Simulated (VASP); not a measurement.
# MnO (Pm-3m) in VASP: single point with PBEsol

Aim: the single point of MnO with PBEsol.

Program: VASP 6.6.1. These are calculated values, not measurements. Logs are shortened: lines on timing, memory, paths and dates and some standing lists are left out, and cuts for length are marked.

## (1) The cell of the first run

The structure is cubic, space group Pm-3m (No. 221). Conventional cell: a = 2.800 Å, b = 2.800 Å, c = 2.800 Å, α = 90.00°, β = 90.00°, γ = 90.00°. Within 3.2 Å of Mn (site symmetry m-3m) lie 8 O at 2.42 Å and 6 Mn at 2.80 Å. O (site symmetry m-3m) has 8 Mn at 2.42 Å and 6 O at 2.80 Å within 3.2 Å.

## (2) Single point, PBEsol, collinear spin, ferromagnetic start

The input, INCAR:

```
PREC     = Accurate       # precision mode
ENCUT    = 520            # plane-wave cutoff, eV
EDIFF    = 1E-6           # SCF threshold, eV
ISMEAR   = 0              # smearing method
SIGMA    = 0.15           # smearing width, eV
LREAL    = False          # projectors in reciprocal space
LASPH    = True           # aspherical terms in the spheres
NELM     = 150            # most SCF steps
ALGO     = Normal         # electronic algorithm
ISIF     = 2              # what is computed and relaxed
LWAVE    = False          # write WAVECAR
LCHARG   = False          # write CHGCAR
ISPIN    = 2              # spin polarisation
MAGMOM   = 4.41 0.25      # initial moments
LORBIT   = 11             # projections on sites
LMAXMIX  = 4              # l up to which the mixer works
GGA      = PS             # functional
NBANDS   = 20             # bands
```

The input, KPOINTS:

```
regular mesh
0
Gamma
  20 20 20
```

The input, POSCAR:

```
MnO
1.0
   -0.9331815243      1.8663630486      1.8663630486
    1.8663630486     -0.9331815243      1.8663630486
    1.8663630486      1.8663630486     -0.9331815243
Mn O
1 1
Direct
    0.0000000000      0.0000000000      0.0000000000
    0.5000000000      0.5000000000      0.5000000000
```

Potentials or basis: VASP PAW PBE potentials, release 64 (Mn_pv, O).

Run with:

```sh
$ cat potpaw_PBE.64/Mn_pv/POTCAR potpaw_PBE.64/O/POTCAR > POTCAR
$ mpirun -np 1 vasp_std > vasp.out
```

OUTCAR:

```text
PREC = Accurate
   ENCUT = 520
   EDIFF = 1E-6
   ISMEAR = 0
   LREAL = False
   LASPH = True
   NELM = 150
   ISIF = 2
   ISPIN = 2
   LORBIT = 11
   GGA = PS

 ion  position               nearest neighbor table
   1  0.000  0.000  0.000-   2 2.42   2 2.42   2 2.42   2 2.42   2 2.42   2 2.42   2 2.42   2 2.42

   2  0.500  0.500  0.500-   1 2.42   1 2.42   1 2.42   1 2.42   1 2.42   1 2.42   1 2.42   1 2.42

  LATTYP: Found a simple cubic cell.
 ALAT       =     2.7995445729

  Lattice vectors:

 A1 = (  -0.9331815243,   1.8663630486,   1.8663630486)
 A2 = (   1.8663630486,  -0.9331815243,   1.8663630486)
 A3 = (   1.8663630486,   1.8663630486,  -0.9331815243)

Analysis of symmetry for initial positions (statically):
=====================================================================
 Subroutine PRICEL returns:
 Original cell was already a primitive cell.

 Routine SETGRP: Setting up the symmetry group for a
 simple cubic supercell.

 Subroutine GETGRP returns: Found 48 space group operations
 (whereof 48 operations were pure point group operations)
 out of a pool of 48 trial point group operations.

The static configuration has the point symmetry O_h .

Analysis of symmetry for dynamics (positions and initial velocities):
=====================================================================
 Subroutine PRICEL returns:
 Original cell was already a primitive cell.

 Routine SETGRP: Setting up the symmetry group for a
 simple cubic supercell.

 Subroutine GETGRP returns: Found 48 space group operations
 (whereof 48 operations were pure point group operations)
 out of a pool of 48 trial point group operations.

The dynamic configuration has the point symmetry O_h .

Analysis of structural, dynamic, and magnetic symmetry:
=====================================================================
 Subroutine PRICEL returns:
 Original cell was already a primitive cell.

 Routine SETGRP: Setting up the symmetry group for a
 simple cubic supercell.

 Subroutine GETGRP returns: Found 48 space group operations
 (whereof 48 operations were pure point group operations)
 out of a pool of 48 trial point group operations.

The overall configuration has the point symmetry O_h .

 Subroutine INISYM returns: Found 48 space group operations
 (whereof 48 operations are pure point group operations),
 and found     1 'primitive' translations

----------------------------------------------------------------------------------------

                                     Primitive cell
[... 108 lines left out ...]
   IALGO  =     38    algorithm
   IMIX   =      4    mixing-type and parameters
     AMIX     =   0.40;   BMIX     =  1.00
     AMIX_MAG =   1.60;   BMIX_MAG =  1.00
  volume/ion in A,a.u.               =      10.97        74.03
  Fermi-wavevector in a.u.,A,eV,Ry     =   1.560410  2.948747 33.128533  2.434878
  Thomas-Fermi vector in A             =   2.663626
   LORBIT       =     11    0 simple, 1 ext, 2 COOP (PROOUT), +10 PAW based schemes
   GGA     = PS    functional components
   LHFCALC =     F    Hartree Fock is set to
   AEXX    =    0.0000 exact exchange contribution
   IVDW    =     0    specifies the selected vdW correction
   LEPSILON=     F    determine dielectric tensor
   LRPA    =     F    only Hartree local field effects (RPA)
 spin polarized calculation
 Gauss-broadening in eV      SIGMA  =   0.15
  energy-cutoff  :      520.00
  volume of cell :       21.94
 maximum number of plane-waves:       624
 NGX is ok and might be reduce to    24

 number of electron      19.0000016 magnetization       4.9374463

 Free energy of the ion-electron system (eV)
  ---------------------------------------------------
  ext. energy  EPLUGINS =         0.00000000
  ---------------------------------------------------
  free energy    TOTEN  =       -16.10034628 eV

  energy without entropy =      -16.09283611  energy(sigma->0) =      -16.09659120

 E-fermi :   6.6730     XC(G=0): -12.2033

 val. band max:        6.6701403311   @ k =   0.5000   0.3500   0.3500
 cond. band min:       6.6753685727   @ k =   0.5000   0.4500   0.4000
 fundamental gap:      0.0052282417
 Fermi energy:         6.6730336359

 spin component 1

 k-point     1 :       0.0000    0.0000    0.0000
  band No.  band energies     occupation
      1     -43.4192      1.00000
      2     -43.4192      1.00000
      3     -43.4192      1.00000
      4     -12.2951      1.00000
      5       2.5684      1.00000
      6       2.5684      1.00000
[... 541 lines left out ...]
     19      29.1459      0.00000
     20      31.2686      0.00000

 [... further k-points ...]

 spin component 2

 k-point     1 :       0.0000    0.0000    0.0000
  band No.  band energies     occupation
      1     -38.7213      1.00000
      2     -38.7213      1.00000
      3     -38.7213      1.00000
      4     -11.7937      1.00000
      5       4.7459      1.00000
      6       4.7459      1.00000
[... 541 lines left out ...]
     19      30.7971      0.00000
     20      32.4126      0.00000

 [... further k-points ...]
[... 5 lines left out ...]
  --------------------------------------------------------------------------------------
  -------------------------------------------------------------------------------------
  Total       -1.5155159     -1.5155159     -1.5155159      0.0000000      0.0000000      0.0000000
  in kB     -110.6646523   -110.6646523   -110.6646523      0.0000000      0.0000000      0.0000000
  external PRESSURE =    -110.6646523 kB  Pullay stress =       0.0000000 kB

 VOLUME and BASIS-vectors are now :
 -----------------------------------------------------------------------------
  energy-cutoff  :      520.00
  volume of cell :       21.94
      direct lattice vectors                 reciprocal lattice vectors
    -0.933181524  1.866363049  1.866363049    -0.119066986  0.238133971  0.238133971
     1.866363049 -0.933181524  1.866363049     0.238133971 -0.119066986  0.238133971
     1.866363049  1.866363049 -0.933181524     0.238133971  0.238133971 -0.119066986

 POSITION                                       TOTAL-FORCE (eV/Angst)
 -----------------------------------------------------------------------------------
      0.00000      0.00000      0.00000        -0.000000      0.000000     -0.000000
      1.39977      1.39977      1.39977         0.000000     -0.000000      0.000000
 -----------------------------------------------------------------------------------
    total drift:                               -0.000000     -0.000000      0.000000

  FREE ENERGIE OF THE ION-ELECTRON SYSTEM (eV)
  ---------------------------------------------------
  free  energy   TOTEN  =       -16.1003462779 eV

  energy  without entropy=      -16.0928361135  energy(sigma->0) =      -16.09659120

 total charge

# of ion       s       p       d       tot
------------------------------------------
    1        0.200   6.157   4.928  11.285
    2        1.567   3.324   0.000   4.890
--------------------------------------------------
tot          1.767   9.480   4.928  16.175

 magnetization (x)

# of ion       s       p       d       tot
------------------------------------------
    1        0.035   0.036   4.358   4.429
    2        0.025   0.208   0.000   0.233
--------------------------------------------------
tot          0.060   0.245   4.358   4.662
```

OSZICAR:

```text
N       E                     dE             d eps       ncg     rms          rms(c)
DAV:   1     0.166823855440E+03    0.16682E+03   -0.10356E+04 23048   0.112E+03
DAV:   2    -0.102549970618E+02   -0.17708E+03   -0.16443E+03 23684   0.323E+02
DAV:   3    -0.186481322968E+02   -0.83931E+01   -0.82932E+01 25532   0.759E+01
DAV:   4    -0.187092195170E+02   -0.61087E-01   -0.61076E-01 25432   0.668E+00
DAV:   5    -0.187097366163E+02   -0.51710E-03   -0.51709E-03 25744   0.617E-01    0.120E+01
DAV:   6    -0.166707729881E+02    0.20390E+01   -0.11136E+01 28616   0.352E+01    0.130E+01
DAV:   7    -0.161530720934E+02    0.51770E+00   -0.23211E+00 26184   0.210E+01    0.694E+00
DAV:   8    -0.161458770548E+02    0.71950E-02   -0.26287E-01 25184   0.454E+00    0.474E+00
DAV:   9    -0.160871287398E+02    0.58748E-01   -0.22261E-01 27892   0.621E+00    0.371E+00
DAV:  10    -0.161044512179E+02   -0.17322E-01   -0.50801E-02 24312   0.286E+00    0.136E+00
DAV:  11    -0.161003211446E+02    0.41301E-02   -0.15501E-02 26072   0.121E+00    0.547E-01
DAV:  12    -0.161003199834E+02    0.11612E-05   -0.53152E-03 31244   0.782E-01    0.129E-01
DAV:  13    -0.161003329220E+02   -0.12939E-04   -0.68354E-04 24644   0.198E-01    0.683E-02
DAV:  14    -0.161003447961E+02   -0.11874E-04   -0.52408E-05 25228   0.536E-02    0.224E-02
DAV:  15    -0.161003462883E+02   -0.14922E-05   -0.47407E-06 24984   0.183E-02    0.699E-03
DAV:  16    -0.161003462779E+02    0.10390E-07   -0.63370E-07 15664   0.755E-03
   1 F= -.16100346E+02 E0= -.16096591E+02  d E =-.751016E-02  mag=     4.9374
```

Wall time 73 s (1 thread of Intel Xeon 6975P-C (Granite Rapids), shared host); peak memory 0.3 GiB.

What came out:

```yaml
Free_energy: -16.1003 eV
Pressure: -11.1 GPa
Net_moment: 4.94 μB per cell
Site_moments: Mn +4.43; O +0.23 μB
Valence_electrons_inside_the_program's_atomic_spheres: Mn 11.29; O 4.89
```

Caveat: the cell stands under tension; the PAW data sets were made with another functional, which shifts forces and pressure a little; a cell with one magnetic atom can't hold antiferromagnetic order, which such compounds often take; semilocal functionals often make such compounds metallic where correlation or magnetic order opens a gap, which also shifts bond lengths.
